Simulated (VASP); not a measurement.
Crystal: PrW2I2.

```
Pr W I
1.0
     0.00000    3.20705    6.96248
     3.17454    0.00000    6.96248
     3.17454    3.20705    0.00000
Pr W I
1 2 2
Cartesian
  0.0000 0.0000 0.0000
  3.1745 3.2070 5.0575
  3.1745 3.2070 8.8674
  4.7618 4.8106 10.4437
  1.5873 1.6035 3.4812
```

The cell was generated, and may not be a known phase.

- Program: VASP 6.6.1
- Task: relaxation of cell and atoms
- Functional: PBE
- Potentials or basis: VASP PAW PBE potentials, release 64 (Pr_3, W_sv, I), 4f in core
- Cutoff: 500 eV
- k mesh: 4 × 4 × 4
- Occupations: gaussian, width 0.2 eV
- Spin: no spin polarisation

At the start: pressure -3.7 GPa; volume 28.35 Å³/atom.

Task: How do energy, volume and symmetry change on relaxing?

Result: Over 25 steps the energy falls by 787.5 meV/atom and the volume is 25.11 Å³/atom (-11.4 %); space group I4/mmm (No. 139, to 0.1 Å) before and after.

Step by step:
```csv
step,energy change (eV),largest force (eV/Å),pressure (GPa),volume (Å³)
1,0.0000,1.2879,-3.71,141.77
2,-0.7256,2.2932,1.87,128.50
3,-1.2638,3.8516,23.16,106.25
4,-1.2850,3.7298,15.87,111.62
5,-1.4165,3.6929,16.54,110.80
6,-1.7809,3.5024,19.11,108.27
7,-2.0391,0.8204,27.57,103.04
8,-2.0730,1.9058,24.76,104.43
9,-2.4298,1.3284,21.85,106.00
10,-3.1916,0.4154,15.20,110.73
11,-3.4155,4.8853,9.32,120.28
12,-3.5332,3.0801,10.31,116.99
13,-3.7546,1.7598,6.58,119.66
14,-3.9078,0.3522,-0.09,125.67
15,-3.9103,0.1767,0.51,125.04
16,-3.9103,0.1298,0.67,124.87
17,-3.9164,0.0784,0.48,125.20
18,-3.9276,0.0771,-0.04,126.17
19,-3.9202,0.3940,-0.92,128.10
20,-3.9295,0.1749,-0.33,126.77
21,-3.9311,0.1743,-0.26,126.59
22,-3.9347,0.1696,-0.03,126.05
23,-3.9361,0.1485,0.48,124.97
24,-3.9366,0.1580,0.31,125.32
25,-3.9374,0.0521,-0.10,125.55
```

Final structure:
```
Pr W I
1.0
     0.00000    3.51255    5.11266
     3.49553    0.00000    5.11266
     3.49553    3.51255    0.00000
Pr W I
1 2 2
Direct
  0.00000 0.00000 0.00000
  0.38465 0.38465 0.61535
  0.61535 0.61535 0.38465
  0.75000 0.75000 0.75000
  0.25000 0.25000 0.25000
```

Caveat: the k points lie up to 0.35 Å⁻¹ apart in the final cell, too coarse for converged energies and pressures of a metal; a cell axis changed by over 15 % at a fixed basis, so the end point is rough; the run has no spin polarisation; the relaxation stopped at a loose force limit of 0.08 eV/Å, so its end isn't a converged minimum.

Timing: the PBE cell relaxation behind this (5 atoms in its input) took 23 min (wall time) on one MPI rank of Intel Xeon 6975P-C (Granite Rapids). The command was `mpirun -np 1 vasp_std > vasp.out`. The host was shared with other jobs.
